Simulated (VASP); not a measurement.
# CaF2 (Fm-3m) in VASP: notebook

CaF2 is run at these levels: BLYP, SVWN5; tasks: single point, relaxation of cell and atoms.

All numbers are computed with VASP 6.6.1; they aren't measurements. Logs are shortened: lines on timing, memory, paths and dates and some standing lists are left out, and cuts for length are marked.

## (1) The cell of the first run

Symmetry: Fm-3m, No. 225, cubic system. The conventional cell has a = 5.462 Å, b = 5.462 Å, c = 5.462 Å, α = 90.00°, β = 90.00°, γ = 90.00°. Within 3.1 Å of Ca (site symmetry m-3m) lie 8 F at 2.37 Å. Within 3.1 Å of F (site symmetry -43m) lie 4 Ca at 2.37 Å and 6 F at 2.73 Å.

## (2) Single point, BLYP

File INCAR:

```
SYSTEM = CaF2
AGGAC = 1.0
AGGAX = 1.0
ALDAC = 0.0
ALDAX = 1.0
ALGO = Normal
EDIFF = 1E-6
ENCUT = 600
GGA = B5
GGA_COMPAT = .FALSE.
ISIF = 2
ISMEAR = -1
LASPH = .TRUE.
LCHARG = .FALSE.
LREAL = .FALSE.
LWAVE = .FALSE.
NBANDS = 19
NELM = 120
PREC = Accurate
SIGMA = 0.05
```

File KPOINTS:

```
k-points
0
G
  8 8 8
  0 0 0
```

File POSCAR:

```
CaF2
1.0
    0.0000000000      2.7310000000      2.7310000000
    2.7310000000      0.0000000000      2.7310000000
    2.7310000000      2.7310000000      0.0000000000
Ca F
1 2
Direct
    0.0000000000      0.0000000000      0.0000000000
    0.7500000000      0.7500000000      0.7500000000
    0.2500000000      0.2500000000      0.2500000000
```

Potentials or basis: VASP PAW PBE potentials, release 64 (Ca_sv, F).

Command:

```
cat potpaw_PBE.64/Ca_sv/POTCAR potpaw_PBE.64/F/POTCAR > POTCAR
mpirun -np 1 vasp_std > vasp.out
```

OUTCAR:

```text
SYSTEM = CaF2
   EDIFF = 1E-6
   ENCUT = 600
   GGA = B5
   ISIF = 2
   ISMEAR = -1
   LASPH = .TRUE.
   LREAL = .FALSE.
   NELM = 120
   PREC = Accurate

 ion  position               nearest neighbor table
   1  0.000  0.000  0.000-   2 2.37   2 2.37   2 2.37   2 2.37   3 2.37   3 2.37   3 2.37   3 2.37

   2  0.750  0.750  0.750-   1 2.37   1 2.37   1 2.37   1 2.37
   3  0.250  0.250  0.250-   1 2.37   1 2.37   1 2.37   1 2.37

  LATTYP: Found a face centered cubic cell.
 ALAT       =     5.4620000000

  Lattice vectors:

 A1 = (   0.0000000000,   2.7310000000,   2.7310000000)
 A2 = (   2.7310000000,   0.0000000000,   2.7310000000)
 A3 = (   2.7310000000,   2.7310000000,   0.0000000000)

Analysis of symmetry for initial positions (statically):
=====================================================================
 Subroutine PRICEL returns:
 Original cell was already a primitive cell.

 Routine SETGRP: Setting up the symmetry group for a
 face centered cubic supercell.

 Subroutine GETGRP returns: Found 48 space group operations
 (whereof 48 operations were pure point group operations)
 out of a pool of 48 trial point group operations.

The static configuration has the point symmetry O_h .

Analysis of symmetry for dynamics (positions and initial velocities):
=====================================================================
 Subroutine PRICEL returns:
 Original cell was already a primitive cell.

 Routine SETGRP: Setting up the symmetry group for a
 face centered cubic supercell.

 Subroutine GETGRP returns: Found 48 space group operations
 (whereof 48 operations were pure point group operations)
 out of a pool of 48 trial point group operations.

The dynamic configuration has the point symmetry O_h .

 Subroutine INISYM returns: Found 48 space group operations
 (whereof 48 operations are pure point group operations),
 and found     1 'primitive' translations

----------------------------------------------------------------------------------------

                                     Primitive cell

  volume of cell :      40.7376

  direct lattice vectors                    reciprocal lattice vectors
     0.000000000  2.731000000  2.731000000    -0.183083120  0.183083120  0.183083120
     2.731000000  0.000000000  2.731000000     0.183083120 -0.183083120  0.183083120
     2.731000000  2.731000000  0.000000000     0.183083120  0.183083120 -0.183083120

  length of vectors
     3.862217239  3.862217239  3.862217239     0.317109265  0.317109265  0.317109265

  position of ions in fractional coordinates (direct lattice)
     0.000000000  0.000000000  0.000000000
     0.750000000  0.750000000  0.750000000
     0.250000000  0.250000000  0.250000000

  ion indices of the primitive-cell ions
   primitive index   ion index
                 1           1
                 2           2
                 3           3

----------------------------------------------------------------------------------------

 KPOINTS: k-points

Automatic generation of k-mesh.
 Grid dimensions read from file:
 generate k-points for:    8    8    8

 Generating k-lattice:

  Cartesian coordinates                     Fractional coordinates (reciprocal lattice)
    -0.022885390  0.022885390  0.022885390     0.125000000  0.000000000  0.000000000
     0.022885390 -0.022885390  0.022885390     0.000000000  0.125000000  0.000000000
     0.022885390  0.022885390 -0.022885390     0.000000000  0.000000000  0.125000000

  Length of vectors
     0.039638658  0.039638658  0.039638658

  Shift w.r.t. Gamma in fractional coordinates (k-lattice)
     0.000000000  0.000000000  0.000000000

 Subroutine IBZKPT returns following result:
 ===========================================

 Found     29 irreducible k-points:

 Following reciprocal coordinates:
            Coordinates               Weight
  0.000000  0.000000  0.000000      1.000000
  0.125000  0.000000  0.000000      8.000000
  0.250000  0.000000  0.000000      8.000000
  0.375000  0.000000  0.000000      8.000000
  0.500000  0.000000  0.000000      4.000000
  0.125000  0.125000  0.000000      6.000000
[... 16 lines left out ...]
  0.500000  0.250000  0.125000     48.000000
 -0.375000  0.250000  0.125000     24.000000
 [... further k-points ...]
   k-points           NKPTS =     29   k-points in BZ     NKDIM =     29   number of bands    NBANDS=     19
   number of dos      NEDOS =    301   number of ions     NIONS =      3
   total plane-waves  NPLWV =  32768
   dimension x,y,z NGX =    32 NGY =   32 NGZ =   32
   dimension x,y,z NGXF=    64 NGYF=   64 NGZF=   64
   ions per type =               1   2
   NGX,Y,Z   is equivalent  to a cutoff of  13.77, 13.77, 13.77 a.u.
   NGXF,Y,Z  is equivalent  to a cutoff of  27.55, 27.55, 27.55 a.u.
 SYSTEM =  CaF2
   PREC   = accura    normal or accurate (medium, high low for compatibility)
   ISTART =      0    job   : 0-new  1-cont  2-samecut
   ICHARG =      2    charge: 1-file 2-atom 10-const
   ISPIN  =      1    spin polarized calculation?
   LNONCOLLINEAR =      F non collinear calculations
   LSORBIT =      F    spin-orbit coupling
   LASPH  =      T    aspherical Exc in radial PAW
   ENCUT  =  600.0 eV  44.10 Ry    6.64 a.u.   7.71  7.71  7.71*2*pi/ulx,y,z
   NELM   =    120;   NELMIN=  2; NELMDL= -5     # of ELM steps
   EDIFF  = 0.1E-05   stopping-criterion for ELM
   LREAL  =      F    real-space projection
   EDIFFG = 0.1E-04   stopping-criterion for IOM
   NSW    =      0    number of steps for IOM
   IBRION =     -1    ionic relax: 0-MD 1-quasi-New 2-CG
   NFREE  =      0    steps in history (QN), initial steepest desc. (CG)
   ISIF   =      2    stress and relaxation
   ISYM   =      2    0-nonsym 1-usesym 2-fastsym
   POTIM  = 0.5000    time-step for ionic-motion
   TEBEG  =    0.0;   TEEND  =   0.0 temperature during run
   PSTRESS=    0.0 pullay stress
   NELECT =      24.0000    total number of electrons
   NUPDOWN=      -1.0000    fix difference up-down
   EMIN   =  10.00;   EMAX   =-10.00  energy-range for DOS
   EFERMI =   0.00;   METHOD = LEGACY
   ISMEAR =    -1;   SIGMA  =   0.05  broadening in eV -4-tet -1-fermi 0-gaus
   EFERMI_NEDOS =   21; number of points for ismear=-14 and -15
   IALGO  =     38    algorithm
   IMIX   =      4    mixing-type and parameters
     AMIX     =   0.40;   BMIX     =  1.00
     AMIX_MAG =   1.60;   BMIX_MAG =  1.00
  volume/ion in A,a.u.               =      13.58        91.64
  Fermi-wavevector in a.u.,A,eV,Ry     =   1.372398  2.593457 25.626266  1.883477
  Thomas-Fermi vector in A             =   2.498009
   LORBIT       =      0    0 simple, 1 ext, 2 COOP (PROOUT), +10 PAW based schemes
   GGA     = B5    functional components
   LHFCALC =     F    Hartree Fock is set to
   AEXX    =    0.0000 exact exchange contribution
   IVDW    =     0    specifies the selected vdW correction
   LEPSILON=     F    determine dielectric tensor
   LRPA    =     F    only Hartree local field effects (RPA)
 non-spin polarized calculation
  energy-cutoff  :      600.00
  volume of cell :       40.74
 maximum number of plane-waves:      1380
   NGX = 15   NGY = 15   NGZ = 15

 number of electron      23.9999989 magnetization

 Free energy of the ion-electron system (eV)
  ---------------------------------------------------
  ext. energy  EPLUGINS =         0.00000000
  ---------------------------------------------------
  free energy    TOTEN  =       -16.98454834 eV

  energy without entropy =      -16.98454834  energy(sigma->0) =      -16.98454834

 E-fermi :   0.2257     XC(G=0):  -9.4007

 val. band max:       -0.8038646310   @ k =   0.5000   0.5000   0.0000
 cond. band min:       6.5947245320   @ k =   0.0000   0.0000   0.0000
 fundamental gap:      7.3985891630
 Fermi energy:         0.2256729638

 k-point     1 :       0.0000    0.0000    0.0000
  band No.  band energies     occupation
      1     -36.6748      2.00000
      2     -20.6045      2.00000
      3     -19.8284      2.00000
      4     -17.7121      2.00000
      5     -17.7121      2.00000
      6     -17.7121      2.00000
[... 11 lines left out ...]
     18      10.4100      0.00000
     19      16.1869      0.00000

 k-point     2 :       0.1250    0.0000    0.0000
  band No.  band energies     occupation
      1     -36.6698      2.00000
      2     -20.6463      2.00000
      3     -19.8681      2.00000
      4     -17.7183      2.00000
      5     -17.7183      2.00000
      6     -17.6411      2.00000
[... 11 lines left out ...]
     18      10.3704      0.00000
     19      15.4870      0.00000

 k-point     3 :       0.2500    0.0000    0.0000
  band No.  band energies     occupation
      1     -36.6578      2.00000
      2     -20.7172      2.00000
      3     -19.9971      2.00000
      4     -17.7331      2.00000
      5     -17.7331      2.00000
      6     -17.4629      2.00000
[... 11 lines left out ...]
     18      10.2752      0.00000
     19      14.2182      0.00000

 k-point     4 :       0.3750    0.0000    0.0000
  band No.  band energies     occupation
      1     -36.6458      2.00000
      2     -20.7456      2.00000
      3     -20.1687      2.00000
      4     -17.7478      2.00000
      5     -17.7478      2.00000
      6     -17.2795      2.00000
[... 407 lines left out ...]
     18      10.4168      0.00000
     19      14.7006      0.00000

 k-point    23 :       0.5000    0.2500    0.1250
  band No.  band energies     occupation
      1     -36.6392      2.00000
      2     -20.7363      2.00000
      3     -20.2964      2.00000
      4     -17.7714      2.00000
      5     -17.5961      2.00000
      6     -17.3117      2.00000
[... 11 lines left out ...]
     18      11.1321      0.00000
     19      14.0023      0.00000

 k-point    24 :      -0.3750    0.2500    0.1250
  band No.  band energies     occupation
      1     -36.6352      2.00000
      2     -20.6705      2.00000
      3     -20.4372      2.00000
      4     -17.7788      2.00000
      5     -17.5489      2.00000
      6     -17.2895      2.00000
[... 11 lines left out ...]
     18      11.7936      0.00000
     19      13.4247      0.00000

 [... further k-points ...]

------------------------ aborting loop because EDIFF is reached ----------------------------------------

  FORCE on cell =-STRESS in cart. coord.  units (eV):
  Direction    XX          YY          ZZ          XY          YZ          ZX
  --------------------------------------------------------------------------------------
  -------------------------------------------------------------------------------------
  Total        1.0897257      1.0897257      1.0897257     -0.0000000      0.0000000      0.0000000
  in kB       42.8580761     42.8580761     42.8580761     -0.0000000      0.0000000      0.0000000
  external PRESSURE =      42.8580761 kB  Pullay stress =       0.0000000 kB

 VOLUME and BASIS-vectors are now :
 -----------------------------------------------------------------------------
  energy-cutoff  :      600.00
  volume of cell :       40.74
      direct lattice vectors                 reciprocal lattice vectors
     0.000000000  2.731000000  2.731000000    -0.183083120  0.183083120  0.183083120
     2.731000000  0.000000000  2.731000000     0.183083120 -0.183083120  0.183083120
     2.731000000  2.731000000  0.000000000     0.183083120  0.183083120 -0.183083120

 POSITION                                       TOTAL-FORCE (eV/Angst)
 -----------------------------------------------------------------------------------
      0.00000      0.00000      0.00000         0.000000      0.000000      0.000000
      4.09650      4.09650      4.09650        -0.000000     -0.000000     -0.000000
      1.36550      1.36550      1.36550         0.000000      0.000000      0.000000
 -----------------------------------------------------------------------------------
    total drift:                                0.000000     -0.000000      0.000000

  FREE ENERGIE OF THE ION-ELECTRON SYSTEM (eV)
  ---------------------------------------------------
  free  energy   TOTEN  =       -16.9845483354 eV

  energy  without entropy=      -16.9845483353  energy(sigma->0) =      -16.98454834
```

Wall time 51 s (1 thread of Intel Xeon 8259CL, shared host); peak memory 0.19 GiB.

Results:

| Item | Value |
| --- | --- |
| Free energy | -16.9845 eV |
| Pressure | 4.3 GPa |
| Band gap on the k mesh | 7.40 eV (least direct gap 7.65 eV) |

Caveat: the cell stands under pressure; the PAW data sets were made with another functional, which shifts forces and pressure a little. BLYP gaps usually lie below the measured ones, often by a third to a half.

## (3) Single point, SVWN5

File INCAR:

```
SYSTEM = CaF2
PREC     = Accurate       ! precision mode
ENCUT    = 600            ! plane-wave cutoff, eV
EDIFF    = 1E-6           ! SCF threshold, eV
ISMEAR   = -1             ! smearing method
SIGMA    = 0.05           ! smearing width, eV
LREAL    = .FALSE.        ! projectors in reciprocal space
LASPH    = .TRUE.         ! aspherical terms in the spheres
NELM     = 120            ! most SCF steps
ALGO     = Normal         ! electronic algorithm
ISIF     = 2              ! what is computed and relaxed
LWAVE    = .FALSE.        ! write WAVECAR
LCHARG   = .FALSE.        ! write CHGCAR
GGA      = VW             ! functional
NBANDS   = 19             ! bands
GGA_COMPAT= .FALSE.
```

File KPOINTS:

```
Automatic mesh
0
G
  8 8 8
  0 0 0
```

POSCAR is that of step 2.

Potentials or basis: VASP PAW PBE potentials, release 64 (Ca_sv, F).

Command:

```
cat potpaw_PBE.64/Ca_sv/POTCAR potpaw_PBE.64/F/POTCAR > POTCAR
mpirun -np 1 vasp_std > vasp.out
```

Wall time 33 s (1 thread of Intel Xeon 8259CL, shared host); peak memory 0.16 GiB.

It converged, with:

- Free energy: -19.0128 eV
- Pressure: -6.3 GPa
- Band gap on the k mesh: 6.91 eV (least direct gap 7.17 eV)

Levels at points of the mesh, in eV from the valence-band top:
```csv
k point,band 10,band 11,band 12,band 13,band 14,band 15
"(0.00, 0.00, 0.00)",-0.26,-0.26,-0.26,6.91,9.04,9.04
"(0.50, 0.00, 0.00)",-1.28,-0.85,-0.85,9.26,9.26,9.65
"(0.50, 0.50, 0.00)",-0.38,-0.38,0.00,7.87,9.42,10.01
```

Caveat: the cell stands under tension; the PAW data sets were made with another functional, which shifts forces and pressure a little.

## (4) Relaxation of cell and atoms, BLYP

File INCAR:

```
PREC = Accurate
ENCUT = 600
EDIFF = 1E-7
ISMEAR = -1
SIGMA = 0.05
LREAL = False
LASPH = True
NELM = 120
ALGO = Normal
ISIF = 3
LWAVE = False
LCHARG = False
GGA = B5
ALDAX = 1.0
AGGAX = 1.0
AGGAC = 1.0
ALDAC = 0.0
IBRION = 2
NSW = 60
EDIFFG = -0.01
GGA_COMPAT = False
NELMIN = 4
```

File KPOINTS:

```
Automatic mesh
0
Gamma
  8 8 8
```

POSCAR is that of step 3.

Command:

```
cat potpaw_PBE.64/Ca_sv/POTCAR potpaw_PBE.64/F/POTCAR > POTCAR
mpirun -np 1 vasp_std > vasp.out
```

It took 1.7 min on 1 thread of Intel Xeon 8259CL, shared host; peak memory 0.2 GiB.

Results (log left out):

* Free energy: -17.0113 eV
* Relaxed volume: 14.28 Å³/atom
* Relaxed cell: a = 3.927 Å, b = 3.927 Å, c = 3.927 Å, α = 60.00°, β = 60.00°, γ = 60.00°
* Space group after relaxing (to 0.1 Å): Fm-3m (No. 225)
* Energy gained by relaxing: 8.9 meV/atom
* Ionic steps: 3
* Pressure after relaxing: 0.0 GPa
* Band gap on the k mesh: 7.10 eV (least direct gap 7.34 eV)

The path:
| step | energy change (eV) | largest force (eV/Å) | pressure (GPa) | volume (Å³) |
| --- | --- | --- | --- | --- |
| 1 | 0.0000 | 0.0000 | 4.25 | 40.74 |
| 2 | -0.0268 | 0.0000 | -0.12 | 42.90 |
| 3 | -0.0268 | 0.0000 | 0.00 | 42.83 |

Final structure:
```
Ca F
1.0
     0.00000    2.77703    2.77703
     2.77703    0.00000    2.77703
     2.77703    2.77703    0.00000
Ca F
1 2
Direct
  0.00000 0.00000 0.00000
  0.75000 0.75000 0.75000
  0.25000 0.25000 0.25000
```

Levels at points of the mesh, in eV from the valence-band top:
```csv
k point,band 10,band 11,band 12,band 13,band 14,band 15
"(0.00, 0.00, 0.00)",-0.25,-0.25,-0.25,7.10,8.96,8.96
"(0.50, 0.00, 0.00)",-1.16,-0.79,-0.79,9.14,9.14,9.43
"(0.50, 0.50, 0.00)",-0.34,-0.34,0.00,8.00,9.24,9.79
```

Caveat: the PAW data sets were made with another functional, which shifts forces and pressure a little.

## (5) The runs side by side

| task | level | cell | gap on the mesh (eV) | pressure (GPa) |
| --- | --- | --- | --- | --- |
| single point | BLYP | as given | 7.40 | 4.3 |
| single point | SVWN5 | as given | 6.91 | -6.3 |
| relaxation of cell and atoms | BLYP | relaxed | 7.10 | 0.0 |

Alike in all rows: potentials or basis VASP PAW PBE potentials, release 64 (Ca_sv, F); no spin polarisation; k mesh 8 × 8 × 8; cutoff (eV) 600; smearing fermi-dirac 0.05 eV.

Caveats: the PAW data sets were made with another functional, which shifts forces and pressure a little; the cell stands under pressure (at least some runs); the cell stands under tension (at least some runs).

Absolute energies hang on the potentials; compare differences alone.
